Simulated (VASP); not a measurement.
# HfWC2 (R-3m) in VASP: single point with LDA

Aim: the single point of HfWC2 with LDA.

Program: VASP 6.6.1. These are calculated values, not measurements. Logs are shortened: lines on timing, memory, paths and dates and some standing lists are left out, and cuts for length are marked.

## (1) The cell of the first run

The structure is trigonal, space group R-3m (No. 166). Conventional cell: a = 3.176 Å, b = 3.176 Å, c = 15.639 Å, α = 90.00°, β = 90.00°, γ = 120.00°. Within 3.0 Å of Hf (site symmetry -3m) lie 6 C at 2.29 Å. W (site symmetry -3m) has 6 C at 2.21 Å within 2.9 Å. Within 2.9 Å of C (site symmetry 3m) lie 3 W at 2.21 Å and 3 Hf at 2.29 Å.

## (2) Single point, LDA

File INCAR:

```
SYSTEM = HfWC2
PREC = Accurate
ENCUT = 600
EDIFF = 1E-6
ISMEAR = -1
SIGMA = 0.1
LREAL = .FALSE.
LASPH = .TRUE.
NELM = 120
ALGO = Normal
ISIF = 2
LWAVE = .FALSE.
LCHARG = .FALSE.
GGA = CA
NBANDS = 24
GGA_COMPAT = .FALSE.
```

File KPOINTS:

```
Automatic mesh
0
G
  13 13 13
  0 0 0
```

File POSCAR:

```
HfWC2
1.0
    1.5880790000      0.9168780000      5.2130720000
   -1.5880790000      0.9168780000      5.2130720000
    0.0000000000     -1.8337560000      5.2130720000
Hf W C
1 1 2
Direct
    0.0000000000      0.0000000000      0.0000000000
    0.5000000000      0.5000000000      0.5000000000
    0.2457520000      0.2457520000      0.2457520000
    0.7542480000      0.7542480000      0.7542480000
```

Potentials or basis: VASP PAW LDA potentials, release 64 (Hf_pv, W_sv, C).

Run with:

```sh
$ cat potpaw_LDA.64/Hf_pv/POTCAR potpaw_LDA.64/W_sv/POTCAR potpaw_LDA.64/C/POTCAR > POTCAR
$ mpirun -np 1 vasp_std > vasp.out
```

OUTCAR:

```text
SYSTEM = HfWC2
   PREC = Accurate
   ENCUT = 600
   EDIFF = 1E-6
   ISMEAR = -1
   LREAL = .FALSE.
   LASPH = .TRUE.
   NELM = 120
   ISIF = 2
   GGA = CA

 ion  position               nearest neighbor table
   1  0.000  0.000  0.000-   4 2.29   4 2.29   3 2.29   3 2.29   4 2.29   3 2.29   2 3.19   2 3.19
                             2 3.19   2 3.19   2 3.19   2 3.19
   2  0.500  0.500  0.500-   3 2.21   3 2.21   4 2.21   4 2.21   3 2.21   4 2.21   1 3.19   1 3.19
                             1 3.19   1 3.19   1 3.19   1 3.19
   3  0.246  0.246  0.246-   2 2.21   2 2.21   2 2.21   1 2.29   1 2.29   1 2.29
   4  0.754  0.754  0.754-   2 2.21   2 2.21   2 2.21   1 2.29   1 2.29   1 2.29

  LATTYP: Found a trigonal (rhomboedric) cell.
 ALAT       =     5.5261903563
 COS(alpha) =     0.8348332479

  Lattice vectors:

 A1 = (   1.5880790000,   0.9168780000,   5.2130720000)
 A2 = (  -1.5880790000,   0.9168780000,   5.2130720000)
 A3 = (   0.0000000000,  -1.8337560000,   5.2130720000)

Analysis of symmetry for initial positions (statically):
=====================================================================
 Subroutine PRICEL returns:
 Original cell was already a primitive cell.

 Routine SETGRP: Setting up the symmetry group for a
 trigonal (rhombohedral) supercell.

 Subroutine GETGRP returns: Found 12 space group operations
 (whereof 12 operations were pure point group operations)
 out of a pool of 12 trial point group operations.

The static configuration has the point symmetry D_3d.

Analysis of symmetry for dynamics (positions and initial velocities):
=====================================================================
 Subroutine PRICEL returns:
 Original cell was already a primitive cell.

 Routine SETGRP: Setting up the symmetry group for a
 trigonal (rhombohedral) supercell.

 Subroutine GETGRP returns: Found 12 space group operations
 (whereof 12 operations were pure point group operations)
 out of a pool of 12 trial point group operations.

The dynamic configuration has the point symmetry D_3d.

 Subroutine INISYM returns: Found 12 space group operations
 (whereof 12 operations are pure point group operations),
 and found     1 'primitive' translations

----------------------------------------------------------------------------------------

                                     Primitive cell

  volume of cell :      45.5437

  direct lattice vectors                    reciprocal lattice vectors
     1.588079000  0.916878000  5.213072000     0.314845798  0.181776274  0.063941824
    -1.588079000  0.916878000  5.213072000    -0.314845798  0.181776274  0.063941824
     0.000000000 -1.833756000  5.213072000     0.000000000 -0.363552548  0.063941824

  length of vectors
     5.526190356  5.526190356  5.526190437     0.369132831  0.369132831  0.369132784

  position of ions in fractional coordinates (direct lattice)
     0.000000000  0.000000000  0.000000000
     0.500000000  0.500000000  0.500000000
     0.245752000  0.245752000  0.245752000
     0.754248000  0.754248000  0.754248000

  ion indices of the primitive-cell ions
   primitive index   ion index
                 1           1
                 2           2
                 3           3
                 4           4

----------------------------------------------------------------------------------------

 KPOINTS: Automatic mesh

Automatic generation of k-mesh.
 Grid dimensions read from file:
 generate k-points for:   13   13   13

 Generating k-lattice:

  Cartesian coordinates                     Fractional coordinates (reciprocal lattice)
     0.024218908  0.013982790  0.004918602     0.076923077  0.000000000  0.000000000
    -0.024218908  0.013982790  0.004918602     0.000000000  0.076923077  0.000000000
     0.000000000 -0.027965581  0.004918602     0.000000000  0.000000000  0.076923077

  Length of vectors
     0.028394833  0.028394833  0.028394830

  Shift w.r.t. Gamma in fractional coordinates (k-lattice)
     0.000000000  0.000000000  0.000000000

 Subroutine IBZKPT returns following result:
 ===========================================

 Found    231 irreducible k-points:

 Following reciprocal coordinates:
            Coordinates               Weight
  0.000000  0.000000  0.000000      1.000000
  0.076923  0.000000  0.000000      6.000000
  0.153846  0.000000  0.000000      6.000000
  0.230769  0.000000  0.000000      6.000000
  0.307692  0.000000  0.000000      6.000000
  0.384615  0.000000  0.000000      6.000000
[... 16 lines left out ...]
  0.384615  0.153846  0.000000     12.000000
  0.461538  0.153846  0.000000     12.000000
 [... further k-points ...]
   k-points           NKPTS =    231   k-points in BZ     NKDIM =    231   number of bands    NBANDS=     24
   number of dos      NEDOS =    301   number of ions     NIONS =      4
   total plane-waves  NPLWV = 110592
   dimension x,y,z NGX =    48 NGY =   48 NGZ =   48
   dimension x,y,z NGXF=    96 NGYF=   96 NGZF=   96
   ions per type =               1   1   2
   NGX,Y,Z   is equivalent  to a cutoff of  14.44, 14.44, 14.44 a.u.
   NGXF,Y,Z  is equivalent  to a cutoff of  28.88, 28.88, 28.88 a.u.
 SYSTEM =  HfWC2
   PREC   = accura    normal or accurate (medium, high low for compatibility)
   ISTART =      0    job   : 0-new  1-cont  2-samecut
   ICHARG =      2    charge: 1-file 2-atom 10-const
   ISPIN  =      1    spin polarized calculation?
   LNONCOLLINEAR =      F non collinear calculations
   LSORBIT =      F    spin-orbit coupling
   LASPH  =      T    aspherical Exc in radial PAW
   ENCUT  =  600.0 eV  44.10 Ry    6.64 a.u.  11.04 11.04 11.04*2*pi/ulx,y,z
   NELM   =    120;   NELMIN=  2; NELMDL= -5     # of ELM steps
   EDIFF  = 0.1E-05   stopping-criterion for ELM
   LREAL  =      F    real-space projection
   EDIFFG = 0.1E-04   stopping-criterion for IOM
   NSW    =      0    number of steps for IOM
   IBRION =     -1    ionic relax: 0-MD 1-quasi-New 2-CG
   NFREE  =      0    steps in history (QN), initial steepest desc. (CG)
   ISIF   =      2    stress and relaxation
   ISYM   =      2    0-nonsym 1-usesym 2-fastsym
   POTIM  = 0.5000    time-step for ionic-motion
   TEBEG  =    0.0;   TEEND  =   0.0 temperature during run
   PSTRESS=    0.0 pullay stress
   NELECT =      32.0000    total number of electrons
   NUPDOWN=      -1.0000    fix difference up-down
   EMIN   =  10.00;   EMAX   =-10.00  energy-range for DOS
   EFERMI =   0.00;   METHOD = LEGACY
   ISMEAR =    -1;   SIGMA  =   0.10  broadening in eV -4-tet -1-fermi 0-gaus
   EFERMI_NEDOS =   21; number of points for ismear=-14 and -15
   IALGO  =     38    algorithm
   IMIX   =      4    mixing-type and parameters
     AMIX     =   0.40;   BMIX     =  1.00
     AMIX_MAG =   1.60;   BMIX_MAG =  1.00
  volume/ion in A,a.u.               =      11.39        76.84
  Fermi-wavevector in a.u.,A,eV,Ry     =   1.455399  2.750305 28.819657  2.118185
  Thomas-Fermi vector in A             =   2.572438
   LORBIT       =      0    0 simple, 1 ext, 2 COOP (PROOUT), +10 PAW based schemes
   GGA     = CA    functional components
   LHFCALC =     F    Hartree Fock is set to
   AEXX    =    0.0000 exact exchange contribution
   IVDW    =     0    specifies the selected vdW correction
   LEPSILON=     F    determine dielectric tensor
   LRPA    =     F    only Hartree local field effects (RPA)
 non-spin polarized calculation
  energy-cutoff  :      600.00
  volume of cell :       45.54
 maximum number of plane-waves:      1538
 NGX is ok and might be reduce to    48

 number of electron      32.0000000 magnetization

 Free energy of the ion-electron system (eV)
  ---------------------------------------------------
  ext. energy  EPLUGINS =         0.00000000
  ---------------------------------------------------
  free energy    TOTEN  =       -47.16018058 eV

  energy without entropy =      -47.12204665  energy(sigma->0) =      -47.14111362

 E-fermi :   9.2616     XC(G=0): -13.2271

 val. band max:        9.2538965371   @ k =  -0.3846   0.3077   0.0000
 cond. band min:       9.2698468453   @ k =  -0.4615   0.1538   0.0000
 fundamental gap:      0.0159503082
 Fermi energy:         9.2615962601

 k-point     1 :       0.0000    0.0000    0.0000
  band No.  band energies     occupation
      1     -65.3714      2.00000
      2     -29.7861      2.00000
      3     -29.7339      2.00000
      4     -29.7339      2.00000
      5     -21.4805      2.00000
      6     -20.9763      2.00000
[... 16 lines left out ...]
     23      13.1226      0.00000
     24      14.9512      0.00000

 k-point     2 :       0.0769    0.0000    0.0000
  band No.  band energies     occupation
      1     -65.3704      2.00000
      2     -29.7824      2.00000
      3     -29.7546      2.00000
      4     -29.7388      2.00000
      5     -21.4736      2.00000
      6     -21.0207      2.00000
[... 16 lines left out ...]
     23      12.9768      0.00000
     24      15.5561      0.00000

 k-point     3 :       0.1538    0.0000    0.0000
  band No.  band energies     occupation
      1     -65.3676      2.00000
      2     -29.8116      2.00000
      3     -29.7719      2.00000
      4     -29.7521      2.00000
      5     -21.4547      2.00000
      6     -21.1417      2.00000
[... 16 lines left out ...]
     23      13.3826      0.00000
     24      16.5942      0.00000

 k-point     4 :       0.2308    0.0000    0.0000
  band No.  band energies     occupation
      1     -65.3635      2.00000
      2     -29.8910      2.00000
      3     -29.7708      2.00000
      4     -29.7572      2.00000
      5     -21.4279      2.00000
      6     -21.3074      2.00000
[... 16 lines left out ...]
     23      14.3996      0.00000
     24      16.2595      0.00000

 k-point     5 :       0.3077    0.0000    0.0000
  band No.  band energies     occupation
      1     -65.3592      2.00000
      2     -29.9742      2.00000
      3     -29.7907      2.00000
      4     -29.7416      2.00000
      5     -21.4792      2.00000
      6     -21.3977      2.00000
[... 16 lines left out ...]
     23      14.5215      0.00000
     24      16.4355      0.00000

 k-point     6 :       0.3846    0.0000    0.0000
  band No.  band energies     occupation
      1     -65.3557      2.00000
      2     -30.0422      2.00000
      3     -29.8070      2.00000
      4     -29.7286      2.00000
      5     -21.6163      2.00000
      6     -21.3738      2.00000
[... 16 lines left out ...]
     23      15.0820      0.00000
     24      17.0362      0.00000
[... 379 lines left out ...]
 k-point    21 :       0.2308    0.1538    0.0000
  band No.  band energies     occupation
      1     -65.3650      2.00000
      2     -29.8585      2.00000
      3     -29.7675      2.00000
      4     -29.7622      2.00000
      5     -21.4390      2.00000
      6     -21.2388      2.00000
[... 16 lines left out ...]
     23      14.4831      0.00000
     24      16.4213      0.00000

 k-point    22 :       0.3077    0.1538    0.0000
  band No.  band energies     occupation
      1     -65.3614      2.00000
      2     -29.9190      2.00000
      3     -29.7935      2.00000
      4     -29.7495      2.00000
      5     -21.4143      2.00000
      6     -21.3633      2.00000
[... 16 lines left out ...]
     23      14.7378      0.00000
     24      16.2365      0.00000

 k-point    23 :       0.3846    0.1538    0.0000
  band No.  band energies     occupation
      1     -65.3577      2.00000
      2     -29.9801      2.00000
      3     -29.8236      2.00000
      4     -29.7359      2.00000
      5     -21.4877      2.00000
      6     -21.3874      2.00000
[... 16 lines left out ...]
     23      14.6285      0.00000
     24      16.6966      0.00000

 k-point    24 :       0.4615    0.1538    0.0000
  band No.  band energies     occupation
      1     -65.3545      2.00000
      2     -30.0294      2.00000
      3     -29.8495      2.00000
      4     -29.7247      2.00000
      5     -21.5870      2.00000
      6     -21.3645      2.00000
[... 16 lines left out ...]
     23      15.2983      0.00000
     24      16.4467      0.00000

 [... further k-points ...]

------------------------ aborting loop because EDIFF is reached ----------------------------------------

  FORCE on cell =-STRESS in cart. coord.  units (eV):
  Direction    XX          YY          ZZ          XY          YZ          ZX
  --------------------------------------------------------------------------------------
  -------------------------------------------------------------------------------------
  Total       -3.7758833     -3.7758847     -3.9524835      0.0000000      0.0000000      0.0000000
  in kB     -132.8313302   -132.8313771   -139.0439235      0.0000000      0.0000000      0.0000000
  external PRESSURE =    -134.9022103 kB  Pullay stress =       0.0000000 kB

 VOLUME and BASIS-vectors are now :
 -----------------------------------------------------------------------------
  energy-cutoff  :      600.00
  volume of cell :       45.54
      direct lattice vectors                 reciprocal lattice vectors
     1.588079000  0.916878000  5.213072000     0.314845798  0.181776274  0.063941824
    -1.588079000  0.916878000  5.213072000    -0.314845798  0.181776274  0.063941824
     0.000000000 -1.833756000  5.213072000     0.000000000 -0.363552548  0.063941824

 POSITION                                       TOTAL-FORCE (eV/Angst)
 -----------------------------------------------------------------------------------
      0.00000      0.00000      0.00000         0.000000      0.000000      0.000000
      0.00000      0.00000      7.81961        -0.000000      0.000000      0.000000
      0.00000      0.00000      3.84337         0.000000     -0.000000     -0.011875
      0.00000      0.00000     11.79585         0.000000      0.000000      0.011875
 -----------------------------------------------------------------------------------
    total drift:                                0.000000      0.000000     -0.000000

  FREE ENERGIE OF THE ION-ELECTRON SYSTEM (eV)
  ---------------------------------------------------
  free  energy   TOTEN  =       -47.1601805834 eV

  energy  without entropy=      -47.1220466497  energy(sigma->0) =      -47.14111362
```

It took 9.9 min on 1 thread of Oxide Virtual Turin-like, shared host; peak memory 0.49 GiB.

What came out:

```yaml
Free_energy: -47.1602 eV
Pressure: -13.5 GPa
Largest_force: 0.012 eV/Å
Band_gap_on_the_k_mesh: zero (bands 16 and 17 overlap by 1.53 eV)
```

Forces on the atoms (eV/Å):
```
Hf   0.000  0.000  0.000
W    0.000  0.000  0.000
C    0.000  0.000 -0.012
C    0.000  0.000  0.012
```

Stress tensor (GPa, compression positive):
```
-13.28   0.00   0.00
  0.00 -13.28   0.00
  0.00   0.00 -13.90
```

Caveat: the cell stands under tension; spin-orbit coupling is left out, which moves the levels of the heavy elements.
